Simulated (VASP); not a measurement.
# WSe3 (Pm-3m) in VASP: further runs

The runs below take WSe3 through single point, relaxation of cell and atoms, with PBE.

Everything below comes from runs of VASP 6.6.1. Logs are shortened: lines on timing, memory, paths and dates and some standing lists are left out, and cuts for length are marked.

## Step 1: The cell of the first run

Symmetry: Pm-3m, No. 221, cubic system. Conventional cell: a = 4.196 Å, b = 4.196 Å, c = 4.196 Å, α = 90.00°, β = 90.00°, γ = 90.00°. W (site symmetry m-3m) has 12 Se at 2.97 Å within 3.9 Å. Se (site symmetry 4/mmm) has 4 W at 2.97 Å and 8 Se at 2.97 Å within 3.9 Å.

## Step 2: Single point, PBE

The input, INCAR:

```
ALGO = Normal
EDIFF = 1E-7
ENCUT = 520
GGA = PE
ISIF = 2
ISMEAR = 0
LASPH = True
LCHARG = False
LREAL = False
LWAVE = False
NBANDS = 24
NELM = 80
PREC = Accurate
SIGMA = 0.1
```

The input, KPOINTS:

```
k-points
0
Gamma
  12 12 12
```

The input, POSCAR:

```
WSe3
1.0
    4.1962512168      0.0000000000      0.0000000000
    0.0000000000      4.1962512168      0.0000000000
    0.0000000000      0.0000000000      4.1962512168
W Se
1 3
Direct
    0.0000000000      0.0000000000      0.0000000000
    0.0000000000      0.5000000000      0.5000000000
    0.5000000000      0.0000000000      0.5000000000
    0.5000000000      0.5000000000      0.0000000000
```

Potentials or basis: VASP PAW PBE potentials, release 64 (W_sv, Se).

Run with:

```sh
cat potpaw_PBE.64/W_sv/POTCAR potpaw_PBE.64/Se/POTCAR > POTCAR
mpirun -np 1 vasp_std > vasp.out
```

OUTCAR:

```text
EDIFF = 1E-7
   ENCUT = 520
   GGA = PE
   ISIF = 2
   ISMEAR = 0
   LASPH = True
   LREAL = False
   NELM = 80
   PREC = Accurate

 ion  position               nearest neighbor table
   1  0.000  0.000  0.000-   2 2.97   3 2.97   4 2.97   2 2.97   3 2.97   2 2.97   4 2.97   2 2.97
                             3 2.97   4 2.97   3 2.97   4 2.97
   2  0.000  0.500  0.500-   1 2.97   1 2.97   1 2.97   1 2.97
   3  0.500  0.000  0.500-   1 2.97   1 2.97   1 2.97   1 2.97
   4  0.500  0.500  0.000-   1 2.97   1 2.97   1 2.97   1 2.97

  LATTYP: Found a simple cubic cell.
 ALAT       =     4.1962512168

  Lattice vectors:

 A1 = (   4.1962512168,   0.0000000000,   0.0000000000)
 A2 = (   0.0000000000,   4.1962512168,   0.0000000000)
 A3 = (   0.0000000000,   0.0000000000,   4.1962512168)

Analysis of symmetry for initial positions (statically):
=====================================================================
 Subroutine PRICEL returns:
 Original cell was already a primitive cell.

 Routine SETGRP: Setting up the symmetry group for a
 simple cubic supercell.

 Subroutine GETGRP returns: Found 48 space group operations
 (whereof 48 operations were pure point group operations)
 out of a pool of 48 trial point group operations.

The static configuration has the point symmetry O_h .

Analysis of symmetry for dynamics (positions and initial velocities):
=====================================================================
 Subroutine PRICEL returns:
 Original cell was already a primitive cell.

 Routine SETGRP: Setting up the symmetry group for a
 simple cubic supercell.

 Subroutine GETGRP returns: Found 48 space group operations
 (whereof 48 operations were pure point group operations)
 out of a pool of 48 trial point group operations.

The dynamic configuration has the point symmetry O_h .

 Subroutine INISYM returns: Found 48 space group operations
 (whereof 48 operations are pure point group operations),
 and found     1 'primitive' translations

----------------------------------------------------------------------------------------

                                     Primitive cell

  volume of cell :      73.8898

  direct lattice vectors                    reciprocal lattice vectors
     4.196251217  0.000000000  0.000000000     0.238307944  0.000000000  0.000000000
     0.000000000  4.196251217  0.000000000     0.000000000  0.238307944  0.000000000
     0.000000000  0.000000000  4.196251217     0.000000000  0.000000000  0.238307944

  length of vectors
     4.196251217  4.196251217  4.196251217     0.238307944  0.238307944  0.238307944

  position of ions in fractional coordinates (direct lattice)
     0.000000000  0.000000000  0.000000000
     0.000000000  0.500000000  0.500000000
     0.500000000  0.000000000  0.500000000
     0.500000000  0.500000000  0.000000000

  ion indices of the primitive-cell ions
   primitive index   ion index
                 1           1
                 2           2
                 3           3
                 4           4

----------------------------------------------------------------------------------------

 KPOINTS: k-points

Automatic generation of k-mesh.
 Grid dimensions read from file:
 generate k-points for:   12   12   12

 Generating k-lattice:

  Cartesian coordinates                     Fractional coordinates (reciprocal lattice)
     0.019858995  0.000000000  0.000000000     0.083333333  0.000000000  0.000000000
     0.000000000  0.019858995  0.000000000     0.000000000  0.083333333  0.000000000
     0.000000000  0.000000000  0.019858995     0.000000000  0.000000000  0.083333333

  Length of vectors
     0.019858995  0.019858995  0.019858995

  Shift w.r.t. Gamma in fractional coordinates (k-lattice)
     0.000000000  0.000000000  0.000000000

 Subroutine IBZKPT returns following result:
 ===========================================

 Found     84 irreducible k-points:

 Following reciprocal coordinates:
            Coordinates               Weight
  0.000000  0.000000  0.000000      1.000000
  0.083333  0.000000  0.000000      6.000000
  0.166667  0.000000  0.000000      6.000000
  0.250000  0.000000  0.000000      6.000000
  0.333333  0.000000  0.000000      6.000000
  0.416667  0.000000  0.000000      6.000000
[... 16 lines left out ...]
  0.333333  0.333333  0.000000     12.000000
  0.416667  0.333333  0.000000     24.000000
 [... further k-points ...]
   k-points           NKPTS =     84   k-points in BZ     NKDIM =     84   number of bands    NBANDS=     24
   number of dos      NEDOS =    301   number of ions     NIONS =      4
   total plane-waves  NPLWV =  32768
   dimension x,y,z NGX =    32 NGY =   32 NGZ =   32
   dimension x,y,z NGXF=    64 NGYF=   64 NGZF=   64
   ions per type =               1   3
   NGX,Y,Z   is equivalent  to a cutoff of  12.68, 12.68, 12.68 a.u.
   NGXF,Y,Z  is equivalent  to a cutoff of  25.36, 25.36, 25.36 a.u.
 SYSTEM =  unknown system
   PREC   = accura    normal or accurate (medium, high low for compatibility)
   ISTART =      0    job   : 0-new  1-cont  2-samecut
   ICHARG =      2    charge: 1-file 2-atom 10-const
   ISPIN  =      1    spin polarized calculation?
   LNONCOLLINEAR =      F non collinear calculations
   LSORBIT =      F    spin-orbit coupling
   LASPH  =      T    aspherical Exc in radial PAW
   ENCUT  =  520.0 eV  38.22 Ry    6.18 a.u.   7.80  7.80  7.80*2*pi/ulx,y,z
   NELM   =     80;   NELMIN=  2; NELMDL= -5     # of ELM steps
   EDIFF  = 0.1E-06   stopping-criterion for ELM
   LREAL  =      F    real-space projection
   EDIFFG = 0.1E-05   stopping-criterion for IOM
   NSW    =      0    number of steps for IOM
   IBRION =     -1    ionic relax: 0-MD 1-quasi-New 2-CG
   NFREE  =      0    steps in history (QN), initial steepest desc. (CG)
   ISIF   =      2    stress and relaxation
   ISYM   =      2    0-nonsym 1-usesym 2-fastsym
   POTIM  = 0.5000    time-step for ionic-motion
   TEBEG  =    0.0;   TEEND  =   0.0 temperature during run
   PSTRESS=    0.0 pullay stress
   NELECT =      32.0000    total number of electrons
   NUPDOWN=      -1.0000    fix difference up-down
   EMIN   =  10.00;   EMAX   =-10.00  energy-range for DOS
   EFERMI =   0.00;   METHOD = LEGACY
   ISMEAR =     0;   SIGMA  =   0.10  broadening in eV -4-tet -1-fermi 0-gaus
   EFERMI_NEDOS =   21; number of points for ismear=-14 and -15
   IALGO  =     38    algorithm
   IMIX   =      4    mixing-type and parameters
     AMIX     =   0.40;   BMIX     =  1.00
     AMIX_MAG =   1.60;   BMIX_MAG =  1.00
  volume/ion in A,a.u.               =      18.47       124.66
  Fermi-wavevector in a.u.,A,eV,Ry     =   1.238597  2.340609 20.873003  1.534122
  Thomas-Fermi vector in A             =   2.373116
   LORBIT       =      0    0 simple, 1 ext, 2 COOP (PROOUT), +10 PAW based schemes
   GGA     = PE    functional components
   LHFCALC =     F    Hartree Fock is set to
   AEXX    =    0.0000 exact exchange contribution
   IVDW    =     0    specifies the selected vdW correction
   LEPSILON=     F    determine dielectric tensor
   LRPA    =     F    only Hartree local field effects (RPA)
 non-spin polarized calculation
 Gauss-broadening in eV      SIGMA  =   0.10
  energy-cutoff  :      520.00
  volume of cell :       73.89
 maximum number of plane-waves:      2012
 NGX is ok and might be reduce to    32

 number of electron      32.0000000 magnetization

 Free energy of the ion-electron system (eV)
  ---------------------------------------------------
  ext. energy  EPLUGINS =         0.00000000
  ---------------------------------------------------
  free energy    TOTEN  =       -18.90908661 eV

  energy without entropy =      -18.88133914  energy(sigma->0) =      -18.89521287

 E-fermi :   7.8348     XC(G=0): -11.4760

 val. band max:        7.8286065953   @ k =   0.3333   0.1667   0.0833
 cond. band min:       7.8350288273   @ k =   0.4167   0.1667   0.0833
 fundamental gap:      0.0064222320
 Fermi energy:         7.8348039684

 k-point     1 :       0.0000    0.0000    0.0000
  band No.  band energies     occupation
      1     -66.7238      2.00000
      2     -30.8816      2.00000
      3     -30.8816      2.00000
      4     -30.8816      2.00000
      5      -8.9038      2.00000
      6      -4.4006      2.00000
[... 16 lines left out ...]
     23      14.8741      0.00000
     24      15.8116      0.00000

 k-point     2 :       0.0833    0.0000    0.0000
  band No.  band energies     occupation
      1     -66.7239      2.00000
      2     -30.8822      2.00000
      3     -30.8815      2.00000
      4     -30.8815      2.00000
      5      -8.8545      2.00000
      6      -4.5231      2.00000
[... 16 lines left out ...]
     23      15.1317      0.00000
     24      15.7191      0.00000

 k-point     3 :       0.1667    0.0000    0.0000
  band No.  band energies     occupation
      1     -66.7239      2.00000
      2     -30.8839      2.00000
      3     -30.8813      2.00000
      4     -30.8813      2.00000
      5      -8.7086      2.00000
      6      -4.8585      2.00000
[... 16 lines left out ...]
     23      15.4789      0.00000
     24      15.6744      0.00000

 k-point     4 :       0.2500    0.0000    0.0000
  band No.  band energies     occupation
      1     -66.7239      2.00000
      2     -30.8863      2.00000
      3     -30.8811      2.00000
      4     -30.8811      2.00000
      5      -8.4723      2.00000
      6      -5.3324      2.00000
[... 16 lines left out ...]
     23      15.1752      0.00000
     24      15.1755      0.00000

 k-point     5 :       0.3333    0.0000    0.0000
  band No.  band energies     occupation
      1     -66.7238      2.00000
      2     -30.8886      2.00000
      3     -30.8808      2.00000
      4     -30.8808      2.00000
      5      -8.1610      2.00000
      6      -5.8616      2.00000
[... 451 lines left out ...]
 k-point    22 :       0.5000    0.2500    0.0000
  band No.  band energies     occupation
      1     -66.7238      2.00000
      2     -30.8903      2.00000
      3     -30.8852      2.00000
      4     -30.8801      2.00000
      5      -7.2602      2.00000
      6      -6.3669      2.00000
[... 16 lines left out ...]
     23      14.1141      0.00000
     24      14.1723      0.00000

 k-point    23 :       0.3333    0.3333    0.0000
  band No.  band energies     occupation
      1     -66.7238      2.00000
      2     -30.8878      2.00000
      3     -30.8877      2.00000
      4     -30.8801      2.00000
      5      -7.4905      2.00000
      6      -5.7718      2.00000
[... 16 lines left out ...]
     23      14.2083      0.00000
     24      14.3792      0.00000

 k-point    24 :       0.4167    0.3333    0.0000
  band No.  band energies     occupation
      1     -66.7237      2.00000
      2     -30.8894      2.00000
      3     -30.8875      2.00000
      4     -30.8799      2.00000
      5      -7.1768      2.00000
      6      -6.0349      2.00000
[... 16 lines left out ...]
     23      13.6926      0.00000
     24      14.6023      0.00000

 [... further k-points ...]
[... 5 lines left out ...]
  --------------------------------------------------------------------------------------
  -------------------------------------------------------------------------------------
  Total        0.0492630      0.0492630      0.0492630      0.0000000      0.0000000     -0.0000000
  in kB        1.0681858      1.0681858      1.0681858      0.0000000      0.0000000     -0.0000000
  external PRESSURE =       1.0681858 kB  Pullay stress =       0.0000000 kB

 VOLUME and BASIS-vectors are now :
 -----------------------------------------------------------------------------
  energy-cutoff  :      520.00
  volume of cell :       73.89
      direct lattice vectors                 reciprocal lattice vectors
     4.196251217  0.000000000  0.000000000     0.238307944  0.000000000  0.000000000
     0.000000000  4.196251217  0.000000000     0.000000000  0.238307944  0.000000000
     0.000000000  0.000000000  4.196251217     0.000000000  0.000000000  0.238307944

 POSITION                                       TOTAL-FORCE (eV/Angst)
 -----------------------------------------------------------------------------------
      0.00000      0.00000      0.00000         0.000000      0.000000      0.000000
      0.00000      2.09813      2.09813         0.000000      0.000000      0.000000
      2.09813      0.00000      2.09813         0.000000      0.000000      0.000000
      2.09813      2.09813      0.00000         0.000000      0.000000      0.000000
 -----------------------------------------------------------------------------------
    total drift:                                0.000000     -0.000000     -0.000000

  FREE ENERGIE OF THE ION-ELECTRON SYSTEM (eV)
  ---------------------------------------------------
  free  energy   TOTEN  =       -18.9090866072 eV

  energy  without entropy=      -18.8813391403  energy(sigma->0) =      -18.89521287
```

Wall time 61 s (1 thread of Intel Xeon 6975P-C (Granite Rapids), shared host); peak memory 0.26 GiB.

What came out:

* Free energy: -18.9091 eV
* Pressure: 0.1 GPa
* Band gap on the k mesh: zero (bands 16 and 17 overlap by 1.24 eV)

Levels at points of the mesh, in eV from the Fermi level:
| k point | band 13 | band 14 | band 15 | band 16 | band 17 | band 18 | band 19 | band 20 |
| --- | --- | --- | --- | --- | --- | --- | --- | --- |
| (0.00, 0.00, 0.00) | -1.58 | -1.00 | -1.00 | -0.91 | -0.91 | -0.91 | -0.83 | 1.06 |
| (0.50, 0.00, 0.00) | -3.47 | -2.53 | -0.72 | -0.58 | -0.58 | -0.01 | 2.80 | 2.93 |
| (0.50, 0.50, 0.00) | -3.26 | -3.24 | -0.80 | -0.47 | 0.31 | 1.43 | 2.70 | 2.70 |
| (0.50, 0.50, 0.50) | 0.14 | 0.14 | 0.32 | 0.32 | 0.32 | 1.47 | 1.47 | 1.47 |

Caveat: spin-orbit coupling is left out, which moves the levels of the heavy elements.

## Step 3: Relaxation of cell and atoms, PBE

This run uses another cell than the first one, of 18.53 Å³/atom.

The input, INCAR:

```
SYSTEM = WSe3
ALGO = Normal ; EDIFF = 1E-6
EDIFFG = -0.01 ; ENCUT = 600
GGA = PE ; IBRION = 2
ISIF = 3 ; ISMEAR = 0
LASPH = .TRUE. ; LCHARG = .FALSE.
LREAL = .FALSE. ; LWAVE = .FALSE.
NELM = 60 ; NSW = 100
PREC = Accurate ; SIGMA = 0.1
```

The input, KPOINTS:

```
k-points
0
G
  12 12 12
  0 0 0
```

The input, POSCAR:

```
WSe3
1.0
    4.2005331457      0.0000000000      0.0000000000
    0.0000000000      4.2005331457      0.0000000000
    0.0000000000      0.0000000000      4.2005331457
W Se
1 3
Direct
    0.0000000000      0.0000000000      0.0000000000
    0.0000000000      0.5000000000      0.5000000000
    0.5000000000      0.0000000000      0.5000000000
    0.5000000000      0.5000000000      0.0000000000
```

Potentials or basis: VASP PAW PBE potentials, release 64 (W_sv, Se).

Run with:

```sh
cat potpaw_PBE.64/W_sv/POTCAR potpaw_PBE.64/Se/POTCAR > POTCAR
mpirun -np 1 vasp_std > vasp.out
```

It took 2.6 min on 1 thread of Intel Xeon 6975P-C (Granite Rapids), shared host; peak memory 0.31 GiB.

It converged, with:

```
Free energy                           : -18.9094 eV
Relaxed volume                        : 18.49 Å³/atom
Relaxed cell                          : a = 4.198 Å, b = 4.198 Å, c = 4.198 Å, α = 90.00°, β = 90.00°, γ = 90.00°
Space group after relaxing (to 0.1 Å) : Pm-3m (No. 221)
Energy gained by relaxing             : 0.0 meV/atom
Ionic steps                           : 3
Pressure after relaxing               : 0.0 GPa
Band gap on the k mesh                : zero (bands 16 and 17 overlap by 1.23 eV)
```

Final structure:
```yaml
crystal:
  lattice:
    - [4.19776, 0.00000, 0.00000]
    - [0.00000, 4.19776, 0.00000]
    - [0.00000, 0.00000, 4.19776]
  atoms:
    - { symbol: W, position: [0.00000, 0.00000, 0.00000] }
    - { symbol: Se, position: [0.00000, 0.50000, 0.50000] }
    - { symbol: Se, position: [0.50000, 0.00000, 0.50000] }
    - { symbol: Se, position: [0.50000, 0.50000, 0.00000] }
```

Levels at points of the mesh, in eV from the Fermi level:
```
           k point  band 12  band 13  band 14  band 15  band 16  band 17  band 18  band 19  band 20
(0.00, 0.00, 0.00)    -1.58    -1.58    -1.00    -1.00    -0.91    -0.91    -0.91    -0.83     1.05
(0.50, 0.00, 0.00)    -3.47    -3.47    -2.53    -0.72    -0.58    -0.58    -0.01     2.79     2.93
(0.50, 0.50, 0.00)    -3.26    -3.26    -3.23    -0.80    -0.47     0.31     1.43     2.70     2.70
(0.50, 0.50, 0.50)    -1.72     0.14     0.14     0.32     0.32     0.32     1.46     1.46     1.46
```

Caveat: spin-orbit coupling is left out, which moves the levels of the heavy elements.
